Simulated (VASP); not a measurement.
# Be6S (Fm-3m) in VASP: notebook

The runs below take Be6S through single point, relaxation of cell and atoms, with PBE.

Program: VASP 6.6.1. These are calculated values, not measurements. Logs are shortened: lines on timing, memory, paths and dates and some standing lists are left out, and cuts for length are marked.

### Step 1. The cell of the first run

The structure is cubic, space group Fm-3m (No. 225). The conventional cell has a = 7.219 Å, b = 7.219 Å, c = 7.219 Å, α = 90.00°, β = 90.00°, γ = 90.00°. Be (site symmetry 4mm) has 1 S at 2.09 Å and 4 Be at 2.15 Å within 2.8 Å. Within 2.8 Å of S (site symmetry m-3m) lie 6 Be at 2.09 Å.

The cell was generated, and may not be a known phase.

### Step 2. Single point, PBE

Contents of INCAR:

```
SYSTEM = Be6S
ALGO     = Normal         ! electronic algorithm
EDIFF    = 1E-6           ! SCF threshold, eV
ENCUT    = 600            ! plane-wave cutoff, eV
GGA      = PE             ! functional
GGA_COMPAT= .FALSE.      
ISIF     = 2              ! what is computed and relaxed
ISMEAR   = 0              ! smearing method
LASPH    = .TRUE.         ! aspherical terms in the spheres
LCHARG   = .FALSE.        ! write CHGCAR
LREAL    = .FALSE.        ! projectors in reciprocal space
LWAVE    = .FALSE.        ! write WAVECAR
NBANDS   = 18             ! bands
NELM     = 120            ! most SCF steps
PREC     = Accurate       ! precision mode
SIGMA    = 0.2            ! smearing width, eV
```

Contents of KPOINTS:

```
k-points
0
G
  4 4 4
  0 0 0
```

Contents of POSCAR:

```
Be6S
1.0
    0.0000000000      3.6092773894      3.6092773894
    3.6092773894      0.0000000000      3.6092773894
    3.6092773894      3.6092773894      0.0000000000
Be S
6 1
Direct
    0.7108841606      0.2891158394      0.2891158394
    0.2891158394      0.7108841606      0.7108841606
    0.2891158394      0.7108841606      0.2891158394
    0.7108841606      0.2891158394      0.7108841606
    0.2891158394      0.2891158394      0.7108841606
    0.7108841606      0.7108841606      0.2891158394
    0.0000000000      0.0000000000      0.0000000000
```

Potentials or basis: VASP PAW PBE potentials, release 64 (Be, S).

Command:

```
$ cat potpaw_PBE.64/Be/POTCAR potpaw_PBE.64/S/POTCAR > POTCAR
$ mpirun -np 1 vasp_std > vasp.out
```

OUTCAR:

```text
SYSTEM = Be6S
   EDIFF = 1E-6
   ENCUT = 600
   GGA = PE
   ISIF = 2
   ISMEAR = 0
   LASPH = .TRUE.
   LREAL = .FALSE.
   NELM = 120
   PREC = Accurate

 ion  position               nearest neighbor table
   1  0.711  0.289  0.289-   7 2.09   4 2.15   5 2.15   6 2.15   3 2.15
   2  0.289  0.711  0.711-   7 2.09   4 2.15   5 2.15   6 2.15   3 2.15
   3  0.289  0.711  0.289-   7 2.09   2 2.15   5 2.15   6 2.15   1 2.15
   4  0.711  0.289  0.711-   7 2.09   2 2.15   5 2.15   6 2.15   1 2.15
   5  0.289  0.289  0.711-   7 2.09   2 2.15   3 2.15   4 2.15   1 2.15
   6  0.711  0.711  0.289-   7 2.09   2 2.15   3 2.15   4 2.15   1 2.15
   7  0.000  0.000  0.000-   1 2.09   2 2.09   3 2.09   4 2.09   5 2.09   6 2.09

  LATTYP: Found a face centered cubic cell.
 ALAT       =     7.2185547788

  Lattice vectors:

 A1 = (   0.0000000000,   3.6092773894,   3.6092773894)
 A2 = (   3.6092773894,   0.0000000000,   3.6092773894)
 A3 = (   3.6092773894,   3.6092773894,   0.0000000000)

Analysis of symmetry for initial positions (statically):
=====================================================================
 Subroutine PRICEL returns:
 Original cell was already a primitive cell.

 Routine SETGRP: Setting up the symmetry group for a
 face centered cubic supercell.

 Subroutine GETGRP returns: Found 48 space group operations
 (whereof 48 operations were pure point group operations)
 out of a pool of 48 trial point group operations.

The static configuration has the point symmetry O_h .

Analysis of symmetry for dynamics (positions and initial velocities):
=====================================================================
 Subroutine PRICEL returns:
 Original cell was already a primitive cell.

 Routine SETGRP: Setting up the symmetry group for a
 face centered cubic supercell.

 Subroutine GETGRP returns: Found 48 space group operations
 (whereof 48 operations were pure point group operations)
 out of a pool of 48 trial point group operations.

The dynamic configuration has the point symmetry O_h .

 Subroutine INISYM returns: Found 48 space group operations
 (whereof 48 operations are pure point group operations),
 and found     1 'primitive' translations

----------------------------------------------------------------------------------------

                                     Primitive cell

  volume of cell :      94.0353

  direct lattice vectors                    reciprocal lattice vectors
     0.000000000  3.609277389  3.609277389    -0.138531885  0.138531885  0.138531885
     3.609277389  0.000000000  3.609277389     0.138531885 -0.138531885  0.138531885
     3.609277389  3.609277389  0.000000000     0.138531885  0.138531885 -0.138531885

  length of vectors
     5.104289034  5.104289034  5.104289034     0.239944263  0.239944263  0.239944263

  position of ions in fractional coordinates (direct lattice)
     0.710884161  0.289115839  0.289115839
     0.289115839  0.710884161  0.710884161
     0.289115839  0.710884161  0.289115839
     0.710884161  0.289115839  0.710884161
     0.289115839  0.289115839  0.710884161
     0.710884161  0.710884161  0.289115839
     0.000000000  0.000000000  0.000000000

  ion indices of the primitive-cell ions
   primitive index   ion index
                 1           1
                 2           2
                 3           3
                 4           4
                 5           5
                 6           6
                 7           7

----------------------------------------------------------------------------------------

 KPOINTS: k-points

Automatic generation of k-mesh.
 Grid dimensions read from file:
 generate k-points for:    4    4    4

 Generating k-lattice:

  Cartesian coordinates                     Fractional coordinates (reciprocal lattice)
    -0.034632971  0.034632971  0.034632971     0.250000000  0.000000000  0.000000000
     0.034632971 -0.034632971  0.034632971     0.000000000  0.250000000  0.000000000
     0.034632971  0.034632971 -0.034632971     0.000000000  0.000000000  0.250000000

  Length of vectors
     0.059986066  0.059986066  0.059986066

  Shift w.r.t. Gamma in fractional coordinates (k-lattice)
     0.000000000  0.000000000  0.000000000

 Subroutine IBZKPT returns following result:
 ===========================================

 Found      8 irreducible k-points:

 Following reciprocal coordinates:
            Coordinates               Weight
  0.000000  0.000000  0.000000      1.000000
  0.250000  0.000000  0.000000      8.000000
  0.500000  0.000000  0.000000      4.000000
  0.250000  0.250000  0.000000      6.000000
  0.500000  0.250000  0.000000     24.000000
 -0.250000  0.250000  0.000000     12.000000
  0.500000  0.500000  0.000000      3.000000
 -0.250000  0.500000  0.250000      6.000000
   k-points           NKPTS =      8   k-points in BZ     NKDIM =      8   number of bands    NBANDS=     18
   number of dos      NEDOS =    301   number of ions     NIONS =      7
   total plane-waves  NPLWV =  74088
   dimension x,y,z NGX =    42 NGY =   42 NGZ =   42
   dimension x,y,z NGXF=    84 NGYF=   84 NGZF=   84
   ions per type =               6   1
   NGX,Y,Z   is equivalent  to a cutoff of  13.68, 13.68, 13.68 a.u.
   NGXF,Y,Z  is equivalent  to a cutoff of  27.36, 27.36, 27.36 a.u.
 SYSTEM =  Be6S
   PREC   = accura    normal or accurate (medium, high low for compatibility)
   ISTART =      0    job   : 0-new  1-cont  2-samecut
   ICHARG =      2    charge: 1-file 2-atom 10-const
   ISPIN  =      1    spin polarized calculation?
   LNONCOLLINEAR =      F non collinear calculations
   LSORBIT =      F    spin-orbit coupling
   LASPH  =      T    aspherical Exc in radial PAW
   ENCUT  =  600.0 eV  44.10 Ry    6.64 a.u.  10.19 10.19 10.19*2*pi/ulx,y,z
   NELM   =    120;   NELMIN=  2; NELMDL= -5     # of ELM steps
   EDIFF  = 0.1E-05   stopping-criterion for ELM
   LREAL  =      F    real-space projection
   EDIFFG = 0.1E-04   stopping-criterion for IOM
   NSW    =      0    number of steps for IOM
   IBRION =     -1    ionic relax: 0-MD 1-quasi-New 2-CG
   NFREE  =      0    steps in history (QN), initial steepest desc. (CG)
   ISIF   =      2    stress and relaxation
   ISYM   =      2    0-nonsym 1-usesym 2-fastsym
   POTIM  = 0.5000    time-step for ionic-motion
   TEBEG  =    0.0;   TEEND  =   0.0 temperature during run
   PSTRESS=    0.0 pullay stress
   NELECT =      18.0000    total number of electrons
   NUPDOWN=      -1.0000    fix difference up-down
   EMIN   =  10.00;   EMAX   =-10.00  energy-range for DOS
   EFERMI =   0.00;   METHOD = LEGACY
   ISMEAR =     0;   SIGMA  =   0.20  broadening in eV -4-tet -1-fermi 0-gaus
   EFERMI_NEDOS =   21; number of points for ismear=-14 and -15
   IALGO  =     38    algorithm
   IMIX   =      4    mixing-type and parameters
     AMIX     =   0.40;   BMIX     =  1.00
     AMIX_MAG =   1.60;   BMIX_MAG =  1.00
  volume/ion in A,a.u.               =      13.43        90.65
  Fermi-wavevector in a.u.,A,eV,Ry     =   0.943486  1.782930 12.111438  0.890166
  Thomas-Fermi vector in A             =   2.071198
   LORBIT       =      0    0 simple, 1 ext, 2 COOP (PROOUT), +10 PAW based schemes
   GGA     = PE    functional components
   LHFCALC =     F    Hartree Fock is set to
   AEXX    =    0.0000 exact exchange contribution
   IVDW    =     0    specifies the selected vdW correction
   LEPSILON=     F    determine dielectric tensor
   LRPA    =     F    only Hartree local field effects (RPA)
 non-spin polarized calculation
 Gauss-broadening in eV      SIGMA  =   0.20
  energy-cutoff  :      600.00
  volume of cell :       94.04
 maximum number of plane-waves:      3156
 NGX is ok and might be reduce to    42

 number of electron      18.0000000 magnetization

 Free energy of the ion-electron system (eV)
  ---------------------------------------------------
  ext. energy  EPLUGINS =         0.00000000
  ---------------------------------------------------
  free energy    TOTEN  =       -22.54831333 eV

  energy without entropy =      -22.50258069  energy(sigma->0) =      -22.52544701

 E-fermi :   3.7311     XC(G=0):  -9.0491

 val. band max:        3.7102681071   @ k =  -0.2500   0.2500   0.0000
 cond. band min:       4.0105481143   @ k =  -0.2500   0.5000   0.2500
 fundamental gap:      0.3002800072
 Fermi energy:         3.7311377256

 k-point     1 :       0.0000    0.0000    0.0000
  band No.  band energies     occupation
      1     -11.9642      2.00000
      2      -3.3460      2.00000
      3      -2.6613      2.00000
      4      -2.6613      2.00000
      5      -2.6613      2.00000
      6       2.4097      2.00000
[... 10 lines left out ...]
     17      11.9533      0.00000
     18      11.9533      0.00000

 k-point     2 :       0.2500    0.0000    0.0000
  band No.  band energies     occupation
      1     -11.9230      2.00000
      2      -3.8079      2.00000
      3      -2.7409      2.00000
      4      -2.7409      2.00000
      5      -2.2832      2.00000
      6       0.9464      2.00000
[... 10 lines left out ...]
     17       9.7963      0.00000
     18      10.4462      0.00000

 k-point     3 :       0.5000    0.0000    0.0000
  band No.  band energies     occupation
      1     -11.8807      2.00000
      2      -4.1327      2.00000
      3      -2.8141      2.00000
      4      -2.8141      2.00000
      5      -1.9399      2.00000
      6       0.0300      2.00000
[... 10 lines left out ...]
     17       9.7097      0.00000
     18       9.7326      0.00000

 k-point     4 :       0.2500    0.2500    0.0000
  band No.  band energies     occupation
      1     -11.9093      2.00000
      2      -3.7399      2.00000
      3      -2.8722      2.00000
      4      -2.8722      2.00000
      5      -2.3768      2.00000
      6       1.6982      2.00000
[... 10 lines left out ...]
     17       9.9774      0.00000
     18      10.3136      0.00000

 k-point     5 :       0.5000    0.2500    0.0000
  band No.  band energies     occupation
      1     -11.8670      2.00000
      2      -3.8780      2.00000
      3      -3.2078      2.00000
      4      -2.9461      2.00000
      5      -2.2514      2.00000
      6       0.9436      2.00000
[... 10 lines left out ...]
     17       9.6650      0.00000
     18      10.8526      0.00000

 k-point     6 :      -0.2500    0.2500    0.0000
  band No.  band energies     occupation
      1     -11.8810      2.00000
      2      -3.8994      2.00000
      3      -3.1908      2.00000
      4      -2.8234      2.00000
      5      -2.0837      2.00000
      6       0.7540      2.00000
[... 10 lines left out ...]
     17       9.7601      0.00000
     18      10.2756      0.00000

 k-point     7 :       0.5000    0.5000    0.0000
  band No.  band energies     occupation
      1     -11.8530      2.00000
      2      -3.7759      2.00000
      3      -3.0651      2.00000
      4      -3.0651      2.00000
      5      -2.7806      2.00000
      6       1.4981      2.00000
[... 10 lines left out ...]
     17       8.4070      0.00000
     18       9.9627      0.00000

 k-point     8 :      -0.2500    0.5000    0.2500
  band No.  band energies     occupation
      1     -11.8529      2.00000
      2      -3.4601      2.00000
      3      -3.4601      2.00000
      4      -3.4328      2.00000
      5      -2.1993      2.00000
      6       1.6406      2.00000
[... 10 lines left out ...]
     17       8.8304      0.00000
     18       9.4412      0.00000

------------------------ aborting loop because EDIFF is reached ----------------------------------------

  FORCE on cell =-STRESS in cart. coord.  units (eV):
  Direction    XX          YY          ZZ          XY          YZ          ZX
  --------------------------------------------------------------------------------------
  -------------------------------------------------------------------------------------
  Total        0.1257053      0.1257053      0.1257053     -0.0000000     -0.0000000      0.0000000
  in kB        2.1417729      2.1417729      2.1417729     -0.0000000     -0.0000000      0.0000000
  external PRESSURE =       2.1417729 kB  Pullay stress =       0.0000000 kB

 VOLUME and BASIS-vectors are now :
 -----------------------------------------------------------------------------
  energy-cutoff  :      600.00
  volume of cell :       94.04
      direct lattice vectors                 reciprocal lattice vectors
     0.000000000  3.609277389  3.609277389    -0.138531885  0.138531885  0.138531885
     3.609277389  0.000000000  3.609277389     0.138531885 -0.138531885  0.138531885
     3.609277389  3.609277389  0.000000000     0.138531885  0.138531885 -0.138531885

 POSITION                                       TOTAL-FORCE (eV/Angst)
 -----------------------------------------------------------------------------------
      2.08700      3.60928      3.60928        -0.016328      0.000000      0.000000
      5.13156      3.60928      3.60928         0.016328      0.000000      0.000000
      3.60928      2.08700      3.60928         0.000000     -0.016328      0.000000
      3.60928      5.13156      3.60928         0.000000      0.016328      0.000000
      3.60928      3.60928      2.08700         0.000000      0.000000     -0.016328
      3.60928      3.60928      5.13156         0.000000      0.000000      0.016328
      0.00000      0.00000      0.00000         0.000000      0.000000      0.000000
 -----------------------------------------------------------------------------------
    total drift:                                0.000000     -0.000000     -0.000000

  FREE ENERGIE OF THE ION-ELECTRON SYSTEM (eV)
  ---------------------------------------------------
  free  energy   TOTEN  =       -22.5483133310 eV

  energy  without entropy=      -22.5025806898  energy(sigma->0) =      -22.52544701
```

Run time: 24 s. Hardware: 1 thread of Intel Xeon 8481C, shared host; peak memory 0.24 GiB.

What came out:

```yaml
Free_energy: -22.5483 eV
Pressure: 0.2 GPa
Largest_force: 0.016 eV/Å
Band_gap_on_the_k_mesh: zero (bands 9 and 10 overlap by 1.45 eV)
```

Forces in eV/Å, atoms in the order of the input:
```
Be  -0.016  0.000  0.000
Be   0.016  0.000  0.000
Be   0.000 -0.016  0.000
Be   0.000  0.016  0.000
Be   0.000  0.000 -0.016
Be   0.000  0.000  0.016
S    0.000  0.000  0.000
```

Levels at points of the mesh, in eV from the Fermi level:
| k point | band 5 | band 6 | band 7 | band 8 | band 9 | band 10 | band 11 | band 12 | band 13 | band 14 |
| --- | --- | --- | --- | --- | --- | --- | --- | --- | --- | --- |
| (0.00, 0.00, 0.00) | -6.39 | -1.32 | -1.32 | -1.32 | -0.81 | -0.81 | -0.81 | 0.59 | 1.85 | 1.85 |
| (0.50, 0.00, 0.00) | -5.67 | -3.70 | -1.88 | -1.88 | 0.64 | 1.13 | 1.13 | 3.12 | 3.12 | 3.56 |
| (0.50, 0.50, 0.00) | -6.51 | -2.23 | -1.67 | -1.30 | -1.30 | 1.38 | 2.83 | 2.83 | 2.97 | 3.72 |

Caveat: the k points lie up to 0.38 Å⁻¹ apart, too coarse for converged energies and pressures of a metal.

[end of part 1 of 2]

The gap in the log of VASP goes by the Fermi energy; the results here count the filled bands.